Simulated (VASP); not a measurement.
# H6C2S in VASP: a series of runs, part 2 of 2

VASP 6.6.1.

### Step 4. Single point, LDA

File INCAR:

```
SYSTEM = H6C2S
PREC     = Accurate       ! precision mode
ENCUT    = 520            ! plane-wave cutoff, eV
EDIFF    = 1E-6           ! SCF threshold, eV
ISMEAR   = -1             ! smearing method
SIGMA    = 0.02           ! smearing width, eV
LREAL    = Auto         
LASPH    = .TRUE.         ! aspherical terms in the spheres
NELM     = 60             ! most SCF steps
ALGO     = Normal         ! electronic algorithm
ISIF     = 2              ! what is computed and relaxed
LWAVE    = .FALSE.        ! write WAVECAR
LCHARG   = .FALSE.        ! write CHGCAR
NBANDS   = 49             ! bands
```

File KPOINTS:

```
regular mesh
0
G
  1 1 1
  0 0 0
```

File POSCAR:

```
H6C2S
1.0
    7.7672530000      0.0000000000      0.0000000000
    0.0000000000      7.7672530000      0.0000000000
    0.0000000000      0.0000000000      7.7672530000
S H C
3 18 6
Direct
    0.0951816556      0.0020341812      0.0832083106
    0.6811288367      0.2718721793      0.2151468479
    0.1124206975      0.6600789237      0.7317773735
   -0.0053043206      0.0944091817      0.1967490952
    0.1199909415      0.1498470566     -0.0089478224
    0.6821588018      0.1065756452      0.1777076143
    0.5014385395      0.2820044616      0.2210305239
    0.2772151235      0.6094046376      0.7054360145
    0.0397051570      0.5027002468      0.7298461889
    0.5632107001      1.0027354587      0.7525955444
    0.5658242367      0.9213682109      0.5209435047
    0.7547327221      0.7798509975      0.8367050745
    0.7309147777      0.6691426171      0.6207857527
    0.8867742560      0.1007177183      0.7795548825
    0.7328073387      0.1945861684      0.6213007353
    1.1394247104      0.2132800361      0.6395053695
    1.0009845179      0.3138947579      0.4717626682
    0.3260225977      0.6880682270      0.3054747927
    0.5242136441      0.5461776512      0.3415750717
    0.4970354384      0.9024812247      0.1656183982
    0.7035048298      0.7829795167      0.2045768304
    0.5914059964      0.9009877752      0.6611346379
    0.7009685406      0.7777138198      0.7050369030
    0.8725349876      0.1773728756      0.6684988889
    1.0152624100      0.2365443742      0.5885993414
    0.4674625637      0.6705201955      0.2936816916
    0.5598375642      0.7894425481      0.2138465169
```

Potentials or basis: VASP PAW LDA potentials, release 64 (S, H, C).

Launch:

```bash
> cat potpaw_LDA.64/S/POTCAR potpaw_LDA.64/H/POTCAR potpaw_LDA.64/C/POTCAR > POTCAR
> mpirun -np 1 vasp_gam > vasp.out
```

OUTCAR:

```text
SYSTEM = H6C2S
   PREC = Accurate
   ENCUT = 520
   EDIFF = 1E-6
   ISMEAR = -1
   LREAL = Auto
   LASPH = .TRUE.
   NELM = 60
   ISIF = 2

 ion  position               nearest neighbor table
   1  0.095  0.002  0.083-   5 1.37   4 1.38
   2  0.681  0.272  0.215-   6 1.32   7 1.40
   3  0.112  0.660  0.732-   9 1.35   8 1.35
   4  0.995  0.094  0.197-   1 1.38
   5  0.120  0.150  0.991-   1 1.37
   6  0.682  0.107  0.178-   2 1.32
   7  0.501  0.282  0.221-   2 1.40
   8  0.277  0.609  0.705-   3 1.35
[... 288 lines left out ...]
  Total       -6.3743103      1.8165854     -0.8427912     -0.4061167     -0.5997011      1.1813202
  in kB      -21.7942250      6.2110359     -2.8815638     -1.3885422     -2.0504212      4.0390187
  external PRESSURE =      -6.1549176 kB  Pullay stress =       0.0000000 kB

 VOLUME and BASIS-vectors are now :
 -----------------------------------------------------------------------------
  energy-cutoff  :      520.00
  volume of cell :      468.60
      direct lattice vectors                 reciprocal lattice vectors
     7.767253000  0.000000000  0.000000000     0.128745645  0.000000000  0.000000000
     0.000000000  7.767253000  0.000000000     0.000000000  0.128745645  0.000000000
     0.000000000  0.000000000  7.767253000     0.000000000  0.000000000  0.128745645

 POSITION                                       TOTAL-FORCE (eV/Angst)
 -----------------------------------------------------------------------------------
      0.73930      0.01580      0.64630        -0.347560      0.623605      0.166337
      5.29050      2.11170      1.67110        -0.927035      1.198438      0.252640
      0.87320      5.12700      5.68390         0.110805      0.619351      0.087729
      7.72605      0.73330      1.52820         0.329109     -0.319328     -0.163139
      0.93200      1.16390      7.69775         0.001510     -0.298760      0.038493
      5.29850      0.82780      1.38030        -0.123911     -1.059186     -0.193322
[... 19 lines left out ...]
      3.63090      5.20810      2.28110        -0.234157     -0.600817     -0.099724
      4.34840      6.13180      1.66100         1.122782     -0.687048      0.553381
 -----------------------------------------------------------------------------------
    total drift:                               -0.015515      0.013329      0.000799

  FREE ENERGIE OF THE ION-ELECTRON SYSTEM (eV)
  ---------------------------------------------------
  free  energy   TOTEN  =      -135.2030770713 eV

  energy  without entropy=     -135.2030770713  energy(sigma->0) =     -135.20307707
```

stdout:

```text
POSCAR found type information on POSCAR S H C
 POSCAR found :  3 types and      27 ions
 scaLAPACK will be used
 LDA part: xc-table for (Slater(with rela. corr.)+CA(PZ))
 , standard interpolation
 POSCAR, INCAR and KPOINTS ok, starting setup
 FFT: planning ... GRIDC
 FFT: planning ... GRID_SOFT
 FFT: planning ... GRID
 WAVECAR not read
 entering main loop
```

Wall time 60 s (1 thread of AMD EPYC 7R13, shared host); peak memory 0.31 GiB.

Results:

| Item | Value |
| --- | --- |
| Free energy | -135.2031 eV |
| Pressure | -0.6 GPa |
| Largest force | 2.883 eV/Å |
| Band gap on the k mesh | 3.89 eV |

Forces on the atoms (eV/Å):
```
S   -0.348  0.624  0.166
S   -0.927  1.198  0.253
S    0.111  0.619  0.088
H    0.329 -0.319 -0.163
H    0.002 -0.299  0.038
H   -0.124 -1.059 -0.193
H    1.031 -0.184 -0.076
H   -0.167 -0.256  0.029
H    0.150 -0.359 -0.098
H   -0.238  0.290  0.112
H   -0.598 -0.232  0.726
H   -0.078 -0.377 -0.143
H    0.349  0.099 -0.201
H    0.062 -0.861  1.389
H    1.647  0.052  0.246
H    1.271 -0.292  0.406
H    0.190  0.053 -0.142
H    0.386 -0.178  0.052
H   -0.227  0.798 -0.095
H   -0.383  0.777 -0.365
H   -0.669 -0.110 -0.099
C    0.849  0.163 -1.168
C   -0.444 -0.039  0.766
C   -0.178  1.161 -1.985
C   -2.883  0.018  0.003
C   -0.234 -0.601 -0.100
C    1.123 -0.687  0.553
```

Stress tensor (GPa, compression positive):
```
-2.18 -0.14  0.40
-0.14  0.62 -0.21
 0.40 -0.21 -0.29
```

Caveat: the k points lie up to 0.81 Å⁻¹ apart.

### Step 5. Single point, LDA

File INCAR:

```
ALGO     = Normal         # electronic algorithm
EDIFF    = 1E-6           # SCF threshold, eV
ENCUT    = 520            # plane-wave cutoff, eV
ISIF     = 2              # what is computed and relaxed
ISMEAR   = -1             # smearing method
LASPH    = T              # aspherical terms in the spheres
LCHARG   = F              # write CHGCAR
LREAL    = Auto         
LWAVE    = F              # write WAVECAR
NBANDS   = 49             # bands
NELM     = 80             # most SCF steps
PREC     = Accurate       # precision mode
SIGMA    = 0.02           # smearing width, eV
```

File KPOINTS:

```
k-points
0
Gamma
  1 1 1
```

File POSCAR:

```
H6C2S
1.0
    7.7672530000      0.0000000000      0.0000000000
    0.0000000000      7.7672530000      0.0000000000
    0.0000000000      0.0000000000      7.7672530000
S H C
3 18 6
Direct
    0.1115967254      0.0202388154      0.0984517950
    0.6901667810      0.2582251409      0.1993626318
    0.1242266732      0.6705073209      0.7403904572
    0.1183816209      0.1589107500      0.2070487468
    0.0222472475      0.0852939900     -0.0394476657
    0.7141005964      0.0870835545      0.2285750187
    0.5328524769      0.2078340953      0.1286555234
    0.2791205591      0.5900541672      0.7713022867
    0.0706298610      0.5167592713      0.6881454743
    0.5472333655      0.9732527059      0.7632943075
    0.5331099682      0.8964430539      0.5289901076
    0.7810998303      0.7693453529      0.8250664682
    0.7960600743      0.7369400739      0.5776173378
    0.8632138029      0.1003958542      0.7799153703
    0.7350603875      0.2530366914      0.6400718504
    1.1353563480      0.1828831892      0.6164727736
    1.0091984901      0.3362063782      0.4883322328
    0.3291382423      0.7278763805      0.3073802282
    0.4993786091      0.5576102645      0.3085131899
    0.5114034524      0.9396114688      0.1789435725
    0.6980846382      0.7903437676      0.1845568826
    0.5932728083      0.8935462769      0.6566929132
    0.7262799345      0.7897129139      0.6941450214
    0.8582442210      0.1951140255      0.6702884533
    1.0022204761      0.2399175101      0.5897451776
    0.4594545845      0.6898835406      0.2790046880
    0.5617687489      0.8104280883      0.2132671615
```

Potentials or basis: VASP PAW LDA potentials, release 64 (S, H, C).

Launch:

```bash
> cat potpaw_LDA.64/S/POTCAR potpaw_LDA.64/H/POTCAR potpaw_LDA.64/C/POTCAR > POTCAR
> mpirun -np 1 vasp_gam > vasp.out
```

OUTCAR:

```text
EDIFF = 1E-6
   ENCUT = 520
   ISIF = 2
   ISMEAR = -1
   LASPH = T
   LREAL = Auto
   NELM = 80
   PREC = Accurate

 ion  position               nearest neighbor table
   1  0.112  0.020  0.098-   4 1.37   5 1.37
   2  0.690  0.258  0.199-   6 1.36   7 1.40
   3  0.124  0.671  0.740-   9 1.33   8 1.38
   4  0.118  0.159  0.207-   1 1.37
   5  0.022  0.085  0.961-   1 1.37
   6  0.714  0.087  0.229-   2 1.36
   7  0.533  0.208  0.129-   2 1.40
   8  0.279  0.590  0.771-   3 1.38
   9  0.071  0.517  0.688-   3 1.33
[... 10 lines left out ...]
  20  0.511  0.940  0.179-  27 1.11
  21  0.698  0.790  0.185-  27 1.09
  22  0.593  0.894  0.657-  10 1.09  11 1.10  23 1.34
  23  0.726  0.790  0.694-  12 1.11  13 1.13  22 1.34
  24  0.858  0.195  0.670-  15 1.08  14 1.13  25 1.33
  25  0.002  0.240  0.590-  17 1.09  16 1.14  24 1.33
  26  0.459  0.690  0.279-  18 1.08  19 1.10  27 1.33
  27  0.562  0.810  0.213-  21 1.09  20 1.11  26 1.33

  LATTYP: Found a simple cubic cell.
 ALAT       =     7.7672530000

  Lattice vectors:

[... 207 lines left out ...]
 cond. band min:       0.6580255595   @ k =   0.0000   0.0000   0.0000
 fundamental gap:      4.0962539497
 Fermi energy:        -2.9606720830

 k-point     1 :       0.0000    0.0000    0.0000
  band No.  band energies     occupation
      1     -16.2537      2.00000
      2     -16.1411      2.00000
      3     -15.8260      2.00000
      4     -15.7382      2.00000
      5     -15.6414      2.00000
      6     -15.5748      2.00000
[... 34 lines left out ...]
     41       3.2978      0.00000
     42       3.5683      0.00000
 [bands above 42 left out]

------------------------ aborting loop because EDIFF is reached ----------------------------------------

  FORCE on cell =-STRESS in cart. coord.  units (eV):
  Direction    XX          YY          ZZ          XY          YZ          ZX
  --------------------------------------------------------------------------------------
  -------------------------------------------------------------------------------------
  Total       -3.0852990     -1.3025879     -4.5810079      0.2506208      0.8037269     -1.1450657
  in kB      -10.5488591     -4.4536415    -15.6627950      0.8568906      2.7480002     -3.9150620
  external PRESSURE =     -10.2217652 kB  Pullay stress =       0.0000000 kB

 VOLUME and BASIS-vectors are now :
 -----------------------------------------------------------------------------
  energy-cutoff  :      520.00
  volume of cell :      468.60
      direct lattice vectors                 reciprocal lattice vectors
     7.767253000  0.000000000  0.000000000     0.128745645  0.000000000  0.000000000
     0.000000000  7.767253000  0.000000000     0.000000000  0.128745645  0.000000000
     0.000000000  0.000000000  7.767253000     0.000000000  0.000000000  0.128745645

 POSITION                                       TOTAL-FORCE (eV/Angst)
 -----------------------------------------------------------------------------------
      0.86680      0.15720      0.76470         0.206100     -0.444495     -0.039709
      5.36070      2.00570      1.54850        -1.027636     -0.614919     -0.392369
      0.96490      5.20800      5.75080         1.008442      0.127392      0.328880
      0.91950      1.23430      1.60820        -0.354804      0.016532     -0.572412
      0.17280      0.66250      7.46085         0.203223      0.357831      0.593712
      5.54660      0.67640      1.77540         0.329290      0.225950      0.195943
[... 19 lines left out ...]
      3.56870      5.35850      2.16710         0.561747      0.514415     -0.295544
      4.36340      6.29480      1.65650        -0.135639     -0.097932     -0.166864
 -----------------------------------------------------------------------------------
    total drift:                               -0.010720      0.005706     -0.013848

  FREE ENERGIE OF THE ION-ELECTRON SYSTEM (eV)
  ---------------------------------------------------
  free  energy   TOTEN  =      -135.1438368118 eV

  energy  without entropy=     -135.1438368117  energy(sigma->0) =     -135.14383681
```

Run time: 79 s. Hardware: 1 thread of AMD EPYC 7R13, shared host; peak memory 0.33 GiB.

What came out:

```yaml
Free_energy: -135.1438 eV
Pressure: -1.0 GPa
Largest_force: 1.506 eV/Å
Band_gap_on_the_k_mesh: 4.10 eV
```

Forces on the atoms (eV/Å):
```
S    0.206 -0.444 -0.040
S   -1.028 -0.615 -0.392
S    1.008  0.127  0.329
H   -0.355  0.017 -0.572
H    0.203  0.358  0.594
H    0.329  0.226  0.196
H    0.706  0.621  0.268
H   -0.293  0.560  0.020
H   -0.652 -0.622 -0.258
H   -0.644  0.006 -0.080
H    0.250  0.283  0.048
H   -0.123  0.283 -0.537
H   -0.411 -0.320  1.009
H   -0.215  0.492 -0.778
H   -0.430  0.119 -0.090
H   -1.286  0.289  0.093
H   -0.373  0.238 -0.386
H   -0.781 -0.143  0.138
H    0.174  0.064  0.024
H   -0.049 -0.413  0.203
H    0.162 -0.194 -0.048
C    0.746 -0.654  1.113
C    0.017  0.340 -1.467
C    1.099 -0.456  0.825
C    1.312 -0.578  0.251
C    0.562  0.514 -0.296
C   -0.136 -0.098 -0.167
```

Stress tensor (GPa, compression positive):
```
-1.05  0.09 -0.39
 0.09 -0.45  0.27
-0.39  0.27 -1.57
```

Caveat: the k points lie up to 0.81 Å⁻¹ apart.
